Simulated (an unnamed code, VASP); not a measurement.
**Two plane-wave programs on TiO2**

Contents of POSCAR:

```
TiO2
1.0
   -0.0120941615      2.3919235782      2.3919235782
    2.3919235782     -0.0120941615      2.3919235782
    2.3919235782      2.3919235782     -0.0120941615
Ti O
1 2
Direct
    0.0000000000      0.0000000000      0.0000000000
    0.2502915068      0.2502915068      0.2502915068
    0.7497084932      0.7497084932      0.7497084932
```

File INCAR.step1:

```
  PREC = Accurate
  ENCUT = 520
  EDIFF = 1E-5
  ISMEAR = 0
  SIGMA = 0.01
  LREAL = False
  LASPH = True
  NELM = 120
  ALGO = Normal
  ISIF = 2
  LWAVE = True
  LCHARG = False
  GGA = PE
  NBANDS = 19
  GGA_COMPAT = False
  KPAR = 4
```

Contents of INCAR.step2:

```
  PREC = Accurate
  ENCUT = 520
  EDIFF = 1E-6
  ISMEAR = 0
  SIGMA = 0.01
  LREAL = False
  LASPH = True
  NELM = 120
  ALGO = Normal
  ISIF = 2
  LWAVE = False
  LCHARG = False
  GGA = PE
  LHFCALC = True
  HFSCREEN = 0.2079
  PRECFOCK = Normal
  ISTART = 1
  NBANDS = 19
  GGA_COMPAT = False
  KPAR = 4
```

KPOINTS

```
regular mesh
0
Gamma
  6 6 6
```

Input for the unnamed code:

```yaml
crystal:
  lattice:
    - [-0.0120941615, 2.3919235782, 2.3919235782]
    - [2.3919235782, -0.0120941615, 2.3919235782]
    - [2.3919235782, 2.3919235782, -0.0120941615]
  atoms:
    - { symbol: Ti, position: [0.0, 0.0, 0.0] }
    - { symbol: O, position: [0.2502915068, 0.2502915068, 0.2502915068] }
    - { symbol: O, position: [0.7497084932, 0.7497084932, 0.7497084932] }
kpoints:
  mp_grid: { grid: [6, 6, 6] }
  band_path:
    path:
      - [0.0, 0.0, 0.0]
      - [0.5, 0.0, 0.5]
      - [0.625, 0.25, 0.625]
      - [0.375, 0.375, 0.75]
      - [0.5, 0.5, 0.5]
      - [0.5, 0.25, 0.75]
    npoints: 1
hamiltonian:
  xc: hse06
scf:
  occupations: { method: fixed }
  n_extra_bands: 4
output:
  forces: true
  stress: true
  eigenvalues: true
```

Change from the starting cell: epitaxial_111 strain +0.3%.

Alike in both runs: task single point; functional HSE06; k mesh 6 × 6 × 6; no spin polarisation.

|  | VASP | unnamed code |
| --- | --- | --- |
| version | VASP 6.6.1 | unnamed code |
| potentials or method | VASP PAW PBE potentials, release 64 (Ti_sv, O) | plane waves, PAW |
| plane-wave cutoff (eV) | 520 | 420 |
| occupations | gaussian, width 0.01 eV | fixed |
| valence electrons in the cell | 24 | 24 |

|  | VASP | unnamed code | unnamed code less VASP |
| --- | --- | --- | --- |
| gap on the k mesh at the Fermi level (eV) | 2.60 | 2.63 | +0.031 |
| pressure (GPa) | -3.3 | -4.3 | -0.98 |
| traceless stress, the component that is largest in VASP (GPa) | 0.18 | 0.19 | +0.016 |
| rms of the force components (eV/Å) | 0.002 | 0.003 | +0.0011 |

Atom by atom the forces differ by 0.001 eV/Å (rms over components). The unnamed code's warnings: stress exchange threshold loose, stress scf threshold loose.
